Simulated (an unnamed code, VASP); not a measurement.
## Two plane-wave programs on Li2Se

```
Li Se
1.0
     0.00000    3.01260    3.01260
     3.01260    0.00000    3.01260
     3.01260    3.01260    0.00000
Li Se
2 1
Direct
  0.25000 0.25000 0.25000
  0.75000 0.75000 0.75000
  0.00000 0.00000 0.00000
```

Alike in both runs: task relaxation of the atoms; functional r2SCAN; k mesh 8 × 8 × 8; occupations fermi-dirac, width 0.02 eV; no spin polarisation.

|  | VASP | unnamed code |
| --- | --- | --- |
| version | VASP 6.6.1 | unnamed code |
| potentials or method | VASP PAW PBE potentials, release 64 (Li_sv, Se) | PAW plane waves |
| plane-wave cutoff (eV) | 720 | 500 |
| valence electrons in the cell | 12 | 22 |

```tsv
	VASP	unnamed code	unnamed code less VASP
gap on the k mesh at the Fermi level, each at its own relaxed structure (eV)	3.47	3.49	+0.021
```

VASP's potentials were made for PBE, not for r2SCAN. VASP's potentials hold 12 valence electrons a cell and the unnamed code's 22, so a difference there can come from the potentials and not from the codes. The unnamed code's warnings: stress scf threshold loose.

Noted on VASP's run: the relaxation stopped at its first step, so nothing moved.

Cost of the runs:

|  | VASP | unnamed code |
| --- | --- | --- |
| wall time | not given | 3.9 s |
| run on | 1 core | 2 threads |
| processor | virtual AMD Turin | AMD EPYC 9R14 (Zen 4) |
| launch command | `mpirun -np 1 vasp_std > vasp.out` | `dft run input.yaml --threads 2 --pin off --max-ram 5632MiB --backend cpu --events-out ev --progress --plain --runs-dir out` |

Each time is that of a single run on a shared host, so it is rough. The unnamed code's time covers its whole relaxation. The unnamed code was a development build.
